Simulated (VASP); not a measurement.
# KRu4O (F-43m) in VASP: relaxation of cell and atoms with PBE

Aim: the relaxation of cell and atoms of KRu4O with PBE.

All numbers are computed with VASP 6.6.1; they aren't measurements. Logs are shortened: lines on timing, memory, paths and dates and some standing lists are left out, and cuts for length are marked.

## (1) The cell of the first run

Symmetry: F-43m, No. 216, cubic system. The conventional cell has a = 7.359 Å, b = 7.359 Å, c = 7.359 Å, α = 90.00°, β = 90.00°, γ = 90.00°. K (site symmetry -43m) has 12 Ru at 3.05 Å and 4 O at 3.19 Å within 4.0 Å. Ru (site symmetry 3m) has 6 Ru at 2.58 to 2.63 Å and 3 O at 3.05 Å and 3 K at 3.05 Å within 3.4 Å. Within 4.0 Å of O (site symmetry -43m) lie 12 Ru at 3.05 Å and 4 K at 3.19 Å.

The cell was generated, and may not be a known phase.

## (2) Relaxation of cell and atoms, PBE

INCAR

```
PREC     = Accurate       # precision mode
ENCUT    = 600            # plane-wave cutoff, eV
EDIFF    = 1E-6           # SCF threshold, eV
ISMEAR   = 0              # smearing method
SIGMA    = 0.1            # smearing width, eV
LREAL    = F              # projectors in reciprocal space
LASPH    = T              # aspherical terms in the spheres
NELM     = 80             # most SCF steps
ALGO     = Normal         # electronic algorithm
ISIF     = 3              # what is computed and relaxed
LWAVE    = F              # write WAVECAR
LCHARG   = F              # write CHGCAR
GGA      = PE             # functional
IBRION   = 2              # ionic algorithm
NSW      = 100            # ionic steps
EDIFFG   = -0.01          # ionic threshold
```

KPOINTS

```
regular mesh
0
Gamma
  10 10 10
```

POSCAR

```
KRu4O
1.0
    0.0000000000      3.6793582309      3.6793582309
    3.6793582309      0.0000000000      3.6793582309
    3.6793582309      3.6793582309      0.0000000000
K Ru O
1 4 1
Direct
    0.0000000000      0.0000000000      0.0000000000
    0.6238011011      0.6238011011      0.1285966966
    0.6238011011      0.6238011011      0.6238011011
    0.1285966966      0.6238011011      0.6238011011
    0.6238011011      0.1285966966      0.6238011011
    0.2500000000      0.2500000000      0.2500000000
```

Potentials or basis: VASP PAW PBE potentials, release 64 (K_sv, Ru_pv, O).

On the command line:

```
> cat potpaw_PBE.64/K_sv/POTCAR potpaw_PBE.64/Ru_pv/POTCAR potpaw_PBE.64/O/POTCAR > POTCAR
> mpirun -np 1 vasp_std > vasp.out
```

OUTCAR:

```text
PREC = Accurate
   ENCUT = 600
   EDIFF = 1E-6
   ISMEAR = 0
   LREAL = F
   LASPH = T
   NELM = 80
   ISIF = 3
   GGA = PE
   IBRION = 2
   NSW = 100
   EDIFFG = -0.01

 ion  position               nearest neighbor table
   1  0.000  0.000  0.000-   2 3.05   5 3.05   2 3.05   4 3.05   4 3.05   5 3.05   3 3.05   3 3.05
                             3 3.05   2 3.05   4 3.05   5 3.05
   2  0.624  0.624  0.129-   3 2.58   4 2.58   5 2.58   5 2.63   4 2.63   3 2.63   1 3.05   1 3.05
                             1 3.05
   3  0.624  0.624  0.624-   2 2.58   4 2.58   5 2.58   4 2.63   5 2.63   2 2.63   1 3.05   1 3.05
                             1 3.05
   4  0.129  0.624  0.624-   2 2.58   3 2.58   5 2.58   5 2.63   2 2.63   3 2.63   1 3.05   1 3.05
                             1 3.05
   5  0.624  0.129  0.624-   2 2.58   3 2.58   4 2.58   4 2.63   2 2.63   3 2.63   1 3.05   1 3.05
                             1 3.05
   6  0.250  0.250  0.250-

  LATTYP: Found a face centered cubic cell.
 ALAT       =     7.3587164618

  Lattice vectors:

 A1 = (   0.0000000000,   3.6793582309,   3.6793582309)
 A2 = (   3.6793582309,   0.0000000000,   3.6793582309)
 A3 = (   3.6793582309,   3.6793582309,   0.0000000000)

Analysis of symmetry for initial positions (statically):
=====================================================================
 Subroutine PRICEL returns:
 Original cell was already a primitive cell.

 Routine SETGRP: Setting up the symmetry group for a
 face centered cubic supercell.

 Subroutine GETGRP returns: Found 24 space group operations
 (whereof 24 operations were pure point group operations)
 out of a pool of 48 trial point group operations.

The static configuration has the point symmetry T_d .

Analysis of symmetry for dynamics (positions and initial velocities):
=====================================================================
 Subroutine PRICEL returns:
 Original cell was already a primitive cell.

 Routine SETGRP: Setting up the symmetry group for a
 face centered cubic supercell.

 Subroutine GETGRP returns: Found 24 space group operations
 (whereof 24 operations were pure point group operations)
 out of a pool of 48 trial point group operations.

The dynamic configuration has the point symmetry T_d .

 Subroutine INISYM returns: Found 24 space group operations
 (whereof 24 operations are pure point group operations),
 and found     1 'primitive' translations

[... 110 lines left out ...]
   POTIM  = 0.5000    time-step for ionic-motion
   TEBEG  =    0.0;   TEEND  =   0.0 temperature during run
   PSTRESS=    0.0 pullay stress
   NELECT =      71.0000    total number of electrons
   NUPDOWN=      -1.0000    fix difference up-down
   EMIN   =  10.00;   EMAX   =-10.00  energy-range for DOS
   EFERMI =   0.00;   METHOD = LEGACY
   ISMEAR =     0;   SIGMA  =   0.10  broadening in eV -4-tet -1-fermi 0-gaus
   EFERMI_NEDOS =   21; number of points for ismear=-14 and -15
   IALGO  =     38    algorithm
   IMIX   =      4    mixing-type and parameters
     AMIX     =   0.40;   BMIX     =  1.00
     AMIX_MAG =   1.60;   BMIX_MAG =  1.00
  volume/ion in A,a.u.               =      16.60       112.04
  Fermi-wavevector in a.u.,A,eV,Ry     =   1.462331  2.763404 29.094841  2.138411
  Thomas-Fermi vector in A             =   2.578557
   LORBIT       =      0    0 simple, 1 ext, 2 COOP (PROOUT), +10 PAW based schemes
   GGA     = PE    functional components
   LHFCALC =     F    Hartree Fock is set to
   AEXX    =    0.0000 exact exchange contribution
   IVDW    =     0    specifies the selected vdW correction
   LEPSILON=     F    determine dielectric tensor
   LRPA    =     F    only Hartree local field effects (RPA)
 conjugate gradient relaxation of ions
 non-spin polarized calculation
 Gauss-broadening in eV      SIGMA  =   0.10
  energy-cutoff  :      600.00
  volume of cell :       99.62
 maximum number of plane-waves:      3383
 NGX is ok and might be reduce to    42

--------------------------------------- Ionic step        1  -------------------------------------------

 number of electron      71.0000013 magnetization

 Free energy of the ion-electron system (eV)
  ---------------------------------------------------
  ext. energy  EPLUGINS =         0.00000000
  ---------------------------------------------------
  free energy    TOTEN  =       -34.35662950 eV

  energy without entropy =      -34.27561030  energy(sigma->0) =      -34.31611990

------------------------ aborting loop because EDIFF is reached ----------------------------------------

  FORCE on cell =-STRESS in cart. coord.  units (eV):
  Direction    XX          YY          ZZ          XY          YZ          ZX
  --------------------------------------------------------------------------------------
  -------------------------------------------------------------------------------------
  Total        0.3133263      0.3133263      0.3133263      0.0000000     -0.0000000     -0.0000000
  in kB        5.0391963      5.0391963      5.0391963      0.0000000     -0.0000000     -0.0000000
  external PRESSURE =       5.0391963 kB  Pullay stress =       0.0000000 kB
[... 67 lines left out ...]
--------------------------------------- Ionic step        3  -------------------------------------------

 number of electron      71.0000013 magnetization

 Free energy of the ion-electron system (eV)
  ---------------------------------------------------
  ext. energy  EPLUGINS =         0.00000000
  ---------------------------------------------------
  free energy    TOTEN  =       -34.35723663 eV

  energy without entropy =      -34.27579510  energy(sigma->0) =      -34.31651587

 E-fermi :   6.6858     XC(G=0): -11.7096

 val. band max:        6.6846981474   @ k =  -0.3000   0.4000   0.1000
 cond. band min:       6.6862639753   @ k =   0.5000   0.3000   0.0000
 fundamental gap:      0.0015658279
 Fermi energy:         6.6857545972

 k-point     1 :       0.0000    0.0000    0.0000
  band No.  band energies     occupation
      1     -36.9986      2.00000
      2     -36.2591      2.00000
      3     -36.2591      2.00000
      4     -36.2591      2.00000
      5     -35.9605      2.00000
      6     -35.9605      2.00000
[... 1069 lines left out ...]
     41       7.5658      0.00000
     42       7.7373      0.00000

 [... further k-points ...]

------------------------ aborting loop because EDIFF is reached ----------------------------------------

  FORCE on cell =-STRESS in cart. coord.  units (eV):
  Direction    XX          YY          ZZ          XY          YZ          ZX
  --------------------------------------------------------------------------------------
  -------------------------------------------------------------------------------------
  Total       -0.0009338     -0.0009338     -0.0009338      0.0000000      0.0000000      0.0000000
  in kB       -0.0149603     -0.0149603     -0.0149603      0.0000000      0.0000000      0.0000000
  external PRESSURE =      -0.0149603 kB  Pullay stress =       0.0000000 kB
[... 21 lines left out ...]
  FREE ENERGIE OF THE ION-ELECTRON SYSTEM (eV)
  ---------------------------------------------------
  free  energy   TOTEN  =       -34.3572366326 eV

  energy  without entropy=      -34.2757951024  energy(sigma->0) =      -34.31651587

 reached required accuracy - stopping structural energy minimisation
```

It took 5.7 min on 1 thread of Intel Xeon 6975P-C (Granite Rapids), shared host; peak memory 0.41 GiB.

Results:

```
Free energy                           : -34.3572 eV
Relaxed volume                        : 16.67 Å³/atom
Relaxed cell                          : a = 5.210 Å, b = 5.210 Å, c = 5.210 Å, α = 60.00°, β = 60.00°, γ = 60.00°
Space group after relaxing (to 0.1 Å) : F-43m (No. 216)
Energy gained by relaxing             : 0.1 meV/atom
Ionic steps                           : 3
Pressure after relaxing               : 0.0 GPa
Largest force after relaxing          : 0.006 eV/Å
Band gap on the k mesh                : zero (an odd number of electrons rules out a gap without spin polarisation)
```

Forces on the atoms (eV/Å):
```
K    0.000  0.000  0.000
Ru   0.004  0.004 -0.004
Ru  -0.004 -0.004 -0.004
Ru  -0.004  0.004  0.004
Ru   0.004 -0.004  0.004
O    0.000  0.000  0.000
```

Step by step:
```
step  energy change (eV)  largest force (eV/Å)  pressure (GPa)  volume (Å³)
   1              0.0000                0.0061            0.50        99.62
   2              0.0000                0.0068           -0.49       100.37
   3             -0.0006                0.0063            0.00       100.00
```

Final structure:
```
K Ru O
1.0
     0.00000    3.68406    3.68406
     3.68406    0.00000    3.68406
     3.68406    3.68406    0.00000
K Ru O
1 4 1
Cartesian
  0.0000 0.0000 0.0000
  2.7720 2.7720 4.5962
  4.5962 4.5962 4.5962
  4.5962 2.7720 2.7720
  2.7720 4.5962 2.7720
  1.8420 1.8420 1.8420
```

Levels at points of the mesh, in eV from the Fermi level:
```
           k point  band 31  band 32  band 33  band 34  band 35  band 36  band 37  band 38  band 39  band 40
(0.00, 0.00, 0.00)     0.11     0.11     0.11     0.12     0.12     0.12     0.26     0.26     2.54     2.54
(0.50, 0.00, 0.00)    -1.24    -1.24    -0.91    -0.50    -0.50     0.03     0.11     0.11     0.14     0.40
(0.50, 0.50, 0.00)    -1.53    -1.36    -1.30    -1.30    -0.62    -0.05    -0.05     0.17     0.28     0.36
```
